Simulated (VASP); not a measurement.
# Ni (Fd-3m) in VASP: further runs

The runs below take Ni through single point, relaxation of cell and atoms, with PBE.

Everything below comes from runs of VASP 6.6.1. Logs are shortened: lines on timing, memory, paths and dates and some standing lists are left out, and cuts for length are marked.

## (1) The cell of the first run

Symmetry: Fd-3m, No. 227, cubic system. The conventional cell has a = 5.229 Å, b = 5.229 Å, c = 5.229 Å, α = 90.00°, β = 90.00°, γ = 90.00°. Within 3.0 Å of Ni (site symmetry -43m) lie 4 Ni at 2.26 Å.

## (2) Single point, PBE (volume scaled by 1.08)

Input file INCAR:

```
  PREC = Accurate
  ENCUT = 520
  EDIFF = 1E-6
  ISMEAR = -1
  SIGMA = 0.1
  LREAL = F
  LASPH = T
  NELM = 80
  ALGO = Normal
  ISIF = 2
  LWAVE = F
  LCHARG = T
  GGA = PE
  LELF = T
  LVHAR = T
  NBANDS = 17
```

Input file KPOINTS:

```
regular mesh
0
Gamma
  12 12 12
```

Input file POSCAR:

```
Ni
1.0
    0.0000000000      2.6147115120      2.6147115120
    2.6147115120      0.0000000000      2.6147115120
    2.6147115120      2.6147115120      0.0000000000
Ni
2
Direct
    0.1250000000      0.1250000000      0.1250000000
    0.8750000000      0.8750000000      0.8750000000
```

Potentials or basis: VASP PAW PBE potentials, release 64 (Ni).

The run is started by

```console
cat potpaw_PBE.64/Ni/POTCAR > POTCAR
mpirun -np 1 vasp_std > vasp.out
```

OUTCAR:

```text
PREC = Accurate
   ENCUT = 520
   EDIFF = 1E-6
   ISMEAR = -1
   LREAL = F
   LASPH = T
   NELM = 80
   ISIF = 2
   GGA = PE

 ion  position               nearest neighbor table
   1  0.125  0.125  0.125-   2 2.26   2 2.26   2 2.26   2 2.26
   2  0.875  0.875  0.875-   1 2.26   1 2.26   1 2.26   1 2.26

  LATTYP: Found a face centered cubic cell.
 ALAT       =     5.2294230240

  Lattice vectors:

 A1 = (   0.0000000000,   2.6147115120,   2.6147115120)
 A2 = (   2.6147115120,   0.0000000000,   2.6147115120)
 A3 = (   2.6147115120,   2.6147115120,   0.0000000000)

Analysis of symmetry for initial positions (statically):
=====================================================================
 Subroutine PRICEL returns:
 Original cell was already a primitive cell.

 Routine SETGRP: Setting up the symmetry group for a
 face centered cubic supercell.

 Subroutine GETGRP returns: Found 48 space group operations
 (whereof 12 operations were pure point group operations)
 out of a pool of 48 trial point group operations.

The static configuration has the point symmetry D_3d.
 The point group associated with its full space group is O_h .

Analysis of symmetry for dynamics (positions and initial velocities):
=====================================================================
 Subroutine PRICEL returns:
 Original cell was already a primitive cell.

 Routine SETGRP: Setting up the symmetry group for a
 face centered cubic supercell.

 Subroutine GETGRP returns: Found 48 space group operations
 (whereof 12 operations were pure point group operations)
 out of a pool of 48 trial point group operations.

The dynamic configuration has the point symmetry D_3d.
 The point group associated with its full space group is O_h .

 Subroutine INISYM returns: Found 48 space group operations
 (whereof 12 operations are pure point group operations),
 and found     1 'primitive' translations

----------------------------------------------------------------------------------------

                                     Primitive cell

  volume of cell :      35.7521

  direct lattice vectors                    reciprocal lattice vectors
     0.000000000  2.614711512  2.614711512    -0.191225685  0.191225685  0.191225685
     2.614711512  0.000000000  2.614711512     0.191225685 -0.191225685  0.191225685
     2.614711512  2.614711512  0.000000000     0.191225685  0.191225685 -0.191225685

  length of vectors
     3.697760482  3.697760482  3.697760482     0.331212602  0.331212602  0.331212602

  position of ions in fractional coordinates (direct lattice)
     0.125000000  0.125000000  0.125000000
     0.875000000  0.875000000  0.875000000

  ion indices of the primitive-cell ions
   primitive index   ion index
                 1           1
                 2           2

----------------------------------------------------------------------------------------

 KPOINTS: regular mesh

Automatic generation of k-mesh.
 Grid dimensions read from file:
 generate k-points for:   12   12   12

 Generating k-lattice:

  Cartesian coordinates                     Fractional coordinates (reciprocal lattice)
    -0.015935474  0.015935474  0.015935474     0.083333333  0.000000000  0.000000000
     0.015935474 -0.015935474  0.015935474     0.000000000  0.083333333  0.000000000
     0.015935474  0.015935474 -0.015935474     0.000000000  0.000000000  0.083333333

  Length of vectors
     0.027601050  0.027601050  0.027601050

  Shift w.r.t. Gamma in fractional coordinates (k-lattice)
     0.000000000  0.000000000  0.000000000

 Subroutine IBZKPT returns following result:
 ===========================================

 Found     72 irreducible k-points:

 Following reciprocal coordinates:
            Coordinates               Weight
  0.000000  0.000000  0.000000      1.000000
  0.083333  0.000000  0.000000      8.000000
  0.166667  0.000000  0.000000      8.000000
  0.250000  0.000000  0.000000      8.000000
  0.333333  0.000000  0.000000      8.000000
  0.416667  0.000000  0.000000      8.000000
[... 16 lines left out ...]
  0.500000  0.166667  0.000000     24.000000
 -0.416667  0.166667  0.000000     24.000000
 [... further k-points ...]
   k-points           NKPTS =     72   k-points in BZ     NKDIM =     72   number of bands    NBANDS=     17
   number of dos      NEDOS =    301   number of ions     NIONS =      2
   total plane-waves  NPLWV =  21952
   dimension x,y,z NGX =    28 NGY =   28 NGZ =   28
   dimension x,y,z NGXF=    56 NGYF=   56 NGZF=   56
   ions per type =               2
   NGX,Y,Z   is equivalent  to a cutoff of  12.59, 12.59, 12.59 a.u.
   NGXF,Y,Z  is equivalent  to a cutoff of  25.18, 25.18, 25.18 a.u.
 SYSTEM =  unknown system
   PREC   = accura    normal or accurate (medium, high low for compatibility)
   ISTART =      0    job   : 0-new  1-cont  2-samecut
   ICHARG =      2    charge: 1-file 2-atom 10-const
   ISPIN  =      1    spin polarized calculation?
   LNONCOLLINEAR =      F non collinear calculations
   LSORBIT =      F    spin-orbit coupling
   LASPH  =      T    aspherical Exc in radial PAW
   ENCUT  =  520.0 eV  38.22 Ry    6.18 a.u.   6.88  6.88  6.88*2*pi/ulx,y,z
   NELM   =     80;   NELMIN=  2; NELMDL= -5     # of ELM steps
   EDIFF  = 0.1E-05   stopping-criterion for ELM
   LREAL  =      F    real-space projection
   EDIFFG = 0.1E-04   stopping-criterion for IOM
   NSW    =      0    number of steps for IOM
   IBRION =     -1    ionic relax: 0-MD 1-quasi-New 2-CG
   NFREE  =      0    steps in history (QN), initial steepest desc. (CG)
   ISIF   =      2    stress and relaxation
   ISYM   =      2    0-nonsym 1-usesym 2-fastsym
   POTIM  = 0.5000    time-step for ionic-motion
   TEBEG  =    0.0;   TEEND  =   0.0 temperature during run
   PSTRESS=    0.0 pullay stress
   NELECT =      20.0000    total number of electrons
   NUPDOWN=      -1.0000    fix difference up-down
   EMIN   =  10.00;   EMAX   =-10.00  energy-range for DOS
   EFERMI =   0.00;   METHOD = LEGACY
   ISMEAR =    -1;   SIGMA  =   0.10  broadening in eV -4-tet -1-fermi 0-gaus
   EFERMI_NEDOS =   21; number of points for ismear=-14 and -15
   IALGO  =     38    algorithm
   IMIX   =      4    mixing-type and parameters
     AMIX     =   0.40;   BMIX     =  1.00
     AMIX_MAG =   1.60;   BMIX_MAG =  1.00
  volume/ion in A,a.u.               =      17.88       120.63
  Fermi-wavevector in a.u.,A,eV,Ry     =   1.348914  2.549079 24.756753  1.819570
  Thomas-Fermi vector in A             =   2.476544
   LORBIT       =      0    0 simple, 1 ext, 2 COOP (PROOUT), +10 PAW based schemes
   GGA     = PE    functional components
   LHFCALC =     F    Hartree Fock is set to
   AEXX    =    0.0000 exact exchange contribution
   IVDW    =     0    specifies the selected vdW correction
   LEPSILON=     F    determine dielectric tensor
   LRPA    =     F    only Hartree local field effects (RPA)
 non-spin polarized calculation
  energy-cutoff  :      520.00
  volume of cell :       35.75
 maximum number of plane-waves:       982
   NGX = 13   NGY = 13   NGZ = 13

 number of electron      20.0000011 magnetization

 Free energy of the ion-electron system (eV)
  ---------------------------------------------------
  ext. energy  EPLUGINS =         0.00000000
  ---------------------------------------------------
  free energy    TOTEN  =        -8.43430691 eV

  energy without entropy =       -8.21051320  energy(sigma->0) =       -8.32241006

 E-fermi :   3.8081     XC(G=0): -10.2709

 val. band max:        3.8081058134   @ k =   0.3333   0.1667   0.0833
 cond. band min:       3.8158992205   @ k =   0.4167   0.1667   0.0000
 fundamental gap:      0.0077934070
 Fermi energy:         3.8081094959

 k-point     1 :       0.0000    0.0000    0.0000
  band No.  band energies     occupation
      1      -2.1678      2.00000
      2       1.5094      2.00000
      3       1.5094      2.00000
      4       1.5294      2.00000
      5       1.5294      2.00000
      6       1.5294      2.00000
[... 9 lines left out ...]
     16      15.6996      0.00000
     17      15.6996      0.00000

 k-point     2 :       0.0833    0.0000    0.0000
  band No.  band energies     occupation
      1      -2.0510      2.00000
      2       1.4235      2.00000
      3       1.4235      2.00000
      4       1.5332      2.00000
      5       1.6377      2.00000
      6       1.6377      2.00000
[... 9 lines left out ...]
     16      16.4289      0.00000
     17      16.4289      0.00000

 k-point     3 :       0.1667    0.0000    0.0000
  band No.  band energies     occupation
      1      -1.7065      2.00000
      2       1.3680      2.00000
      3       1.3680      2.00000
      4       1.5481      2.00000
      5       1.7460      2.00000
      6       1.7460      2.00000
[... 9 lines left out ...]
     16      17.1950      0.00000
     17      17.1950      0.00000

 k-point     4 :       0.2500    0.0000    0.0000
  band No.  band energies     occupation
      1      -1.1574      2.00000
      2       1.3587      2.00000
      3       1.3587      2.00000
      4       1.5806      2.00000
      5       1.8017      2.00000
      6       1.8017      2.00000
[... 9 lines left out ...]
     16      17.0642      0.00000
     17      17.0642      0.00000
[... 343 lines left out ...]
      1       0.1356      2.00000
      2       1.1568      2.00000
      3       1.5586      2.00000
      4       1.5637      2.00000
      5       1.8122      2.00000
      6       1.9444      2.00000
[... 9 lines left out ...]
     16      17.6347      0.00000
     17      18.6720      0.00000

 k-point    23 :       0.5000    0.1667    0.0000
  band No.  band energies     occupation
      1       0.6993      2.00000
      2       1.1828      2.00000
      3       1.5126      2.00000
      4       1.5285      2.00000
      5       1.8547      2.00000
      6       1.8693      2.00000
[... 9 lines left out ...]
     16      18.0799      0.00000
     17      18.4461      0.00000

 k-point    24 :      -0.4167    0.1667    0.0000
  band No.  band energies     occupation
      1       0.7757      2.00000
      2       1.2625      2.00000
      3       1.4203      2.00000
      4       1.5462      2.00000
      5       1.7718      2.00000
      6       1.9362      2.00000
[... 9 lines left out ...]
     16      17.6614      0.00000
     17      18.3194      0.00000

 [... further k-points ...]
[... 5 lines left out ...]
  --------------------------------------------------------------------------------------
  -------------------------------------------------------------------------------------
  Total       -1.2772974     -1.2772974     -1.2772974      0.0000000      0.0000000      0.0000000
  in kB      -57.2402172    -57.2402172    -57.2402172      0.0000000      0.0000000      0.0000000
  external PRESSURE =     -57.2402172 kB  Pullay stress =       0.0000000 kB

 VOLUME and BASIS-vectors are now :
 -----------------------------------------------------------------------------
  energy-cutoff  :      520.00
  volume of cell :       35.75
      direct lattice vectors                 reciprocal lattice vectors
     0.000000000  2.614711512  2.614711512    -0.191225685  0.191225685  0.191225685
     2.614711512  0.000000000  2.614711512     0.191225685 -0.191225685  0.191225685
     2.614711512  2.614711512  0.000000000     0.191225685  0.191225685 -0.191225685

 POSITION                                       TOTAL-FORCE (eV/Angst)
 -----------------------------------------------------------------------------------
      0.65368      0.65368      0.65368         0.000000     -0.000000     -0.000000
      4.57575      4.57575      4.57575        -0.000000      0.000000      0.000000
 -----------------------------------------------------------------------------------
    total drift:                                0.000000      0.000000     -0.000000

  FREE ENERGIE OF THE ION-ELECTRON SYSTEM (eV)
  ---------------------------------------------------
  free  energy   TOTEN  =        -8.4343069122 eV

  energy  without entropy=       -8.2105132035  energy(sigma->0) =       -8.32241006
```

It took 32 s on 1 thread of Intel Xeon Platinum 8259CL at 2.50GHz (Skylake/Cascade Lake), shared host; peak memory 0.17 GiB.

What came out:

```yaml
Free_energy: -8.4343 eV
Pressure: -5.7 GPa
Band_gap_on_the_k_mesh: zero (band 10 reaches 3.86 eV, above the bottom of band 11 at 3.60 eV)
```

Caveat: the cell differs from its parent crystal (volume scaled by 1.08); the run has no spin polarisation. Spin polarisation is off, so any magnetic state and its effect on volume and gap are missing.

## (3) Single point, PBE (volume scaled by 1.12)

Input file INCAR:

```
SYSTEM = Ni
PREC = Accurate
ENCUT = 520
EDIFF = 1E-6
ISMEAR = -1
SIGMA = 0.1
LREAL = .FALSE.
LASPH = .TRUE.
NELM = 80
ALGO = Normal
ISIF = 2
LWAVE = .FALSE.
LCHARG = .FALSE.
GGA = PE
NBANDS = 17
```

Input file KPOINTS:

```
regular mesh
0
G
  12 12 12
  0 0 0
```

Input file POSCAR:

```
Ni
1.0
    0.0000000000      2.6466013806      2.6466013806
    2.6466013806      0.0000000000      2.6466013806
    2.6466013806      2.6466013806      0.0000000000
Ni
2
Direct
    0.1250000000      0.1250000000      0.1250000000
    0.8750000000      0.8750000000      0.8750000000
```

Potentials or basis: VASP PAW PBE potentials, release 64 (Ni).

The run is started by

```console
cat potpaw_PBE.64/Ni/POTCAR > POTCAR
mpirun -np 1 vasp_std > vasp.out
```

It took 34 s on 1 thread of Intel Xeon Platinum 8259CL at 2.50GHz (Skylake/Cascade Lake), shared host; peak memory 0.18 GiB.

The run converged. Its results:

```yaml
Free_energy: -8.3786 eV
Pressure: -7.7 GPa
Band_gap_on_the_k_mesh: zero (band 10 reaches 3.54 eV, above the bottom of band 11 at 3.29 eV)
```

Levels at points of the mesh, in eV from the Fermi level:
```
           k point  band 7  band 8  band 9  band 10  band 11  band 12  band 13  band 14
(0.00, 0.00, 0.00)   -0.91   -0.91   -0.91    -0.09    -0.09    10.92    10.92    10.92
(0.50, 0.00, 0.00)   -1.00   -0.64   -0.64    -0.21    -0.21     0.76     8.04     8.04
(0.50, 0.50, 0.00)   -1.09   -1.09   -0.09    -0.09     1.23     1.23     4.41     4.41
```

Caveat: the cell differs from its parent crystal (volume scaled by 1.12); the run has no spin polarisation. Spin polarisation is off, so any magnetic state and its effect on volume and gap are missing.

## (4) Relaxation of cell and atoms, PBE

This run uses another cell than the first one, of 14.77 Å³/atom, 0.826 times its volume.

Input file INCAR:

```
ALGO = Normal ; EDIFF = 1E-6
EDIFFG = -0.01 ; ENCUT = 600
GGA = PE ; IBRION = 2
ISIF = 3 ; ISMEAR = -1
LASPH = T ; LCHARG = F
LREAL = F ; LWAVE = F
NELM = 100 ; NSW = 80
PREC = Accurate ; SIGMA = 0.1
```

Input file KPOINTS:

```
k-points
0
Gamma
  11 11 11
```

Input file POSCAR:

```
Ni
1.0
    0.0000000000      2.4534603088      2.4534603088
    2.4534603088      0.0000000000      2.4534603088
    2.4534603088      2.4534603088      0.0000000000
Ni
2
Direct
    0.1250000000      0.1250000000      0.1250000000
    0.8750000000      0.8750000000      0.8750000000
```

The run is started by

```console
cat potpaw_PBE.64/Ni/POTCAR > POTCAR
mpirun -np 1 vasp_std > vasp.out
```

Wall time 56 s (1 thread of Intel Xeon Platinum 8259CL at 2.50GHz (Skylake/Cascade Lake), shared host); peak memory 0.17 GiB.

Results (log left out):

- Free energy: -8.4823 eV
- Relaxed volume: 16.55 Å³/atom
- Relaxed cell: a = 3.604 Å, b = 3.604 Å, c = 3.604 Å, α = 60.00°, β = 60.00°, γ = 60.00°
- Space group after relaxing (to 0.05 Å): Fd-3m (No. 227)
- Energy gained by relaxing: 65.9 meV/atom
- Ionic steps: 3
- Pressure after relaxing: 0.0 GPa
- Band gap on the k mesh: zero (band 10 reaches 4.61 eV, above the bottom of band 11 at 4.32 eV)

The path:
```
step  energy change (eV)  largest force (eV/Å)  pressure (GPa)  volume (Å³)
   1              0.0000                0.0000           13.19        29.54
   2             -0.1035                0.0000           -4.41        35.05
   3             -0.1317                0.0000            0.04        33.09
```

Final structure:
```xyz
2
Lattice="0.0000 2.5482 2.5482 2.5482 0.0000 2.5482 2.5482 2.5482 0.0000" Properties=species:S:1:pos:R:3 pbc="T T T"
Ni    0.6370    0.6370    0.6370
Ni    4.4593    4.4593    4.4593
```

Levels at points of the mesh, in eV from the Fermi level:
| k point | band 8 | band 9 | band 10 | band 11 | band 12 | band 13 |
| --- | --- | --- | --- | --- | --- | --- |
| (0.00, 0.00, 0.00) | -1.06 | -1.06 | -0.09 | -0.09 | 11.89 | 11.89 |

Caveat: the run has no spin polarisation. Spin polarisation is off, so any magnetic state and its effect on volume and gap are missing.

## (5) Single point, PBE

This run uses another cell than the first one, of 16.55 Å³/atom, 0.926 times its volume.

Input file INCAR:

```
SYSTEM = Ni
PREC = Accurate
ENCUT = 520
EDIFF = 1E-7
ISMEAR = -1
SIGMA = 0.1
LREAL = .False.
LASPH = .True.
NELM = 100
ALGO = Normal
ISIF = 2
LWAVE = .False.
LCHARG = .False.
GGA = PE
NBANDS = 17
```

Input file KPOINTS:

```
regular mesh
0
Gamma
  17 17 17
  0 0 0
```

Input file POSCAR:

```
Ni
1.0
    0.0000000000      2.5484876138      2.5484876138
    2.5484876138      0.0000000000      2.5484876138
    2.5484876138      2.5484876138      0.0000000000
Ni
2
Direct
    0.1250000000      0.1250000000      0.1250000000
    0.8750000000      0.8750000000      0.8750000000
```

The run is started by

```console
cat potpaw_PBE.64/Ni/POTCAR > POTCAR
mpirun -np 1 vasp_std > vasp.out
```

It took 67 s on 1 thread of Intel Xeon Platinum 8259CL at 2.50GHz (Skylake/Cascade Lake), shared host; peak memory 0.21 GiB.

Results (log left out):

* Free energy: -8.4845 eV
* Pressure: 0.0 GPa
* Band gap on the k mesh: zero (band 10 reaches 4.59 eV, above the bottom of band 11 at 4.30 eV)

Levels at points of the mesh, in eV from the Fermi level:
```tsv
k point	band 8	band 9	band 10	band 11	band 12	band 13
(0.00, 0.00, 0.00)	-1.06	-1.06	-0.09	-0.09	11.89	11.89
```

Caveat: the run has no spin polarisation. Spin polarisation is off, so any magnetic state and its effect on volume and gap are missing.

## (6) Single point, PBE

This run uses another cell than the first one, of 16.55 Å³/atom, 0.926 times its volume.

Input file INCAR:

```
SYSTEM = Ni
PREC = Accurate ; ENCUT = 520
EDIFF = 1E-6 ; ISMEAR = -1
SIGMA = 0.1 ; LREAL = .False.
LASPH = .True. ; NELM = 80
ALGO = Normal ; ISIF = 2
LWAVE = .False. ; LCHARG = .False.
GGA = PE ; NBANDS = 17
```

Input file KPOINTS:

```
regular mesh
0
Gamma
  6 6 6
  0 0 0
```

Input file POSCAR:

```
Ni
1.0
    0.0000000000      2.5484878774      2.5484878774
    2.5484878774      0.0000000000      2.5484878774
    2.5484878774      2.5484878774      0.0000000000
Ni
2
Direct
    0.1250000000      0.1250000000      0.1250000000
    0.8750000000      0.8750000000      0.8750000000
```

Potentials or basis: VASP PAW PBE potentials, release 64 (Ni).

The run is started by

```console
cat potpaw_PBE.64/Ni/POTCAR > POTCAR
mpirun -np 1 vasp_std > vasp.out
```

Wall time 8.9 s (1 thread of Intel Xeon 6975P-C, shared host); peak memory 0.15 GiB.

The run converged. Its results:

| Item | Value |
| --- | --- |
| Free energy | -8.4935 eV |
| Pressure | 0.0 GPa |
| Band gap on the k mesh | zero (band 10 reaches 4.57 eV, above the bottom of band 11 at 4.32 eV) |

Levels at points of the mesh, in eV from the Fermi level:
| k point | band 6 | band 7 | band 8 | band 9 | band 10 | band 11 | band 12 | band 13 | band 14 | band 15 |
| --- | --- | --- | --- | --- | --- | --- | --- | --- | --- | --- |
| (0.00, 0.00, 0.00) | -2.52 | -1.07 | -1.07 | -1.07 | -0.09 | -0.09 | 11.88 | 11.88 | 11.88 | 12.45 |
| (0.50, 0.00, 0.00) | -2.45 | -1.29 | -0.74 | -0.74 | -0.23 | -0.23 | 0.89 | 8.69 | 8.69 | 12.31 |
| (0.50, 0.50, 0.00) | -2.00 | -1.28 | -1.28 | -0.10 | -0.10 | 1.36 | 1.36 | 4.59 | 4.59 | 9.48 |

Caveat: the run has no spin polarisation. Spin polarisation is off, so any magnetic state and its effect on volume and gap are missing.

## (7) The runs side by side

```tsv
task	cell	k mesh	cutoff (eV)	gap on the mesh (eV)	pressure (GPa)
single point	a = 3.698 Å, angles 60.0°, 2 atoms	12 × 12 × 12	520	none	-5.7
single point	a = 3.743 Å, angles 60.0°, 2 atoms	12 × 12 × 12	520	none	-7.7
relaxation of cell and atoms	relaxed from a = 3.470 Å, angles 60.0°, 2 atoms	11 × 11 × 11	600	none	0.0
single point	a = 3.604 Å, angles 60.0°, 2 atoms	17 × 17 × 17	520	none	0.0
single point	a = 3.604 Å, angles 60.0°, 2 atoms	6 × 6 × 6	520	none	0.0
```

Alike in all rows: level PBE; potentials or basis VASP PAW PBE potentials, release 64 (Ni); no spin polarisation; smearing fermi-dirac 0.1 eV.

Caveats: the run has no spin polarisation.

Absolute energies hang on the potentials; compare differences alone.
